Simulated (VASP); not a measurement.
Wanted: the native input for a VASP 6.6.1 run.

```yaml
Task: single point
Functional: LDA
Potentials_or_basis: VASP PAW LDA potentials, release 64 (Cu_sv_GW, O)
Cutoff: 820 eV
k_mesh: 7 × 7 × 7
Occupations: gaussian, width 0.05 eV
Spin: collinear spin, ferromagnetic start
Starting_moments: "[0.34, 0.86] μB"
Fixed_moment: 1.1 μB
Hubbard_terms: Cu d U = 8.0 eV
Dipole_correction: no
Further_INCAR_settings: ALGO = Normal; EDIFF = 1e-06; NBANDS = 24
```

The structure of CuO lies in POSCAR:

```
CuO
1.0
    2.5525506100      0.0000000000      0.0000000000
    0.0000000000      2.5525506100      0.0000000000
    0.0000000000      0.0000000000      2.5525506100
Cu O
1 1
Direct
    0.0000000000      0.0000000000      0.0000000000
    0.5000000000      0.5000000000      0.5000000000
```

The input as run:

INCAR

```
SYSTEM = CuO
ALGO = Normal ; EDIFF = 1E-6
ENCUT = 820 ; GGA = CA
GGA_COMPAT = .False. ; ISIF = 2
ISMEAR = 0 ; ISPIN = 2
LASPH = .True. ; LCHARG = .True.
LDAU = .True. ; LDAUJ = 0 0
LDAUL = 2 -1 ; LDAUPRINT = 1
LDAUTYPE = 2 ; LDAUU = 8 0
LELF = .True. ; LMAXMIX = 4
LORBIT = 11 ; LREAL = .False.
LVHAR = .True. ; LWAVE = .False.
MAGMOM = 0.34 0.86 ; NBANDS = 24
NELM = 200 ; NUPDOWN = 1.1
PREC = Accurate ; SIGMA = 0.05
```

KPOINTS

```
k-points
0
Gamma
  7 7 7
  0 0 0
```

Potentials or basis: VASP PAW LDA potentials, release 64 (Cu_sv_GW, O).

Command:

```console
$ cat potpaw_LDA.64/Cu_sv_GW/POTCAR potpaw_LDA.64/O/POTCAR > POTCAR
$ mpirun -np 1 vasp_std > vasp.out
```

It gave:

* Pressure: 2.4 GPa
* Net moment: 1.10 μB per cell
* Site moments: Cu +0.41; O +0.63 μB
* Valence electrons inside the program's atomic spheres: Cu 17.61; O 4.85

Caveat: the total moment is fixed, so each spin has its own Fermi level and the state may be an excited one; a cell with one magnetic atom can't hold antiferromagnetic order, which such compounds often take.

Wall time 20 s on 1 thread of Intel(R) Xeon(R) Platinum 8259CL CPU @ 2.50GHz (Skylake/Cascade Lake), on a shared host, peak memory 0.16 GiB.
